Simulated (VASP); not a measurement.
A run of VASP 6.6.1 is set up as follows.

INCAR

```
SYSTEM = H2Au12CCl2
ALGO = Normal
DIPOL = 0.5 0.5 0.499
EDIFF = 1E-7
ENCUT = 520
GGA = PE
IDIPOL = 3
ISIF = 2
ISMEAR = 0
IVDW = 12
LASPH = .True.
LCHARG = .False.
LDIPOL = .True.
LREAL = Auto
LWAVE = .False.
NBANDS = 90
NELM = 100
PREC = Accurate
SIGMA = 0.1
```

Contents of KPOINTS:

```
k-points
0
Gamma
  4 4 1
  0 0 0
```

The input POSCAR:

```
H2Au12CCl2
1.0
    5.8027911561      0.0000000000      0.0000000000
   -2.9013955780      5.0253645540      0.0000000000
    0.0000000000      0.0000000000     24.5495591388
Au Cl C H
12 2 1 2
Direct
    0.3333333333      0.1666666667      0.3258714323
    0.3333333333      0.6666666667      0.3258714323
    0.8333333333      0.1666666667      0.3258714323
    0.8333333333      0.6666666667      0.3258714323
    0.6647207143      0.3298349023      0.4275489007
    0.6641037295      0.8296919780      0.4274470485
    0.1643303876      0.3299721363      0.4274316312
    0.1645649664      0.8296093120      0.4275190913
   -0.0042964919      0.4935340618      0.5292779643
   -0.0046280282     -0.0073646130      0.5283796526
    0.4957943577      0.4927302028      0.5289227205
    0.4958825665     -0.0062143883      0.5295511745
    0.1173933529      0.5676682668      0.6692498743
   -0.1562803693     -0.0172702968      0.6694202071
    0.1562775657      0.2827883749      0.6699905695
    0.2645293843      0.2870380226      0.6330432554
    0.2626732018      0.2871501426      0.7070063347
```

Potentials or basis: VASP PAW PBE potentials, release 64 (Au, Cl, C, H).

Launch:

```console
$ cat potpaw_PBE.64/Au/POTCAR potpaw_PBE.64/Cl/POTCAR potpaw_PBE.64/C/POTCAR potpaw_PBE.64/H/POTCAR > POTCAR
$ mpirun -np 1 vasp_std > vasp.out
```

What does it give for the dispersion energy per atom?

-0.345 eV.

Estimate the largest force.

0.106 eV/Å.

What does it give for the band gap on the k mesh?

Zero (bands 76 and 77 overlap by 0.71 eV).

Forces in eV/Å, atoms in the order of the input:
```
Au   0.001 -0.001  0.008
Au   0.001 -0.006  0.004
Au  -0.002 -0.005 -0.003
Au  -0.002 -0.007  0.003
Au   0.000  0.002 -0.003
Au   0.001  0.003 -0.003
Au   0.000  0.001 -0.003
Au  -0.001  0.002 -0.002
Au   0.001 -0.001 -0.001
Au  -0.001  0.002  0.003
Au  -0.002 -0.003  0.000
Au  -0.002  0.000 -0.002
Cl   0.045 -0.066  0.003
Cl   0.042  0.070  0.000
C   -0.106  0.002 -0.002
H    0.017  0.004 -0.019
H    0.009  0.004  0.018
```

Caveat: spin-orbit coupling is left out, which moves the levels of the heavy elements.

Run time: the PBE+D3(BJ) single point behind this (17 atoms in its input) took 67 min on one MPI rank of Intel Xeon 8259CL. The host was shared with other jobs, which can slow a run.
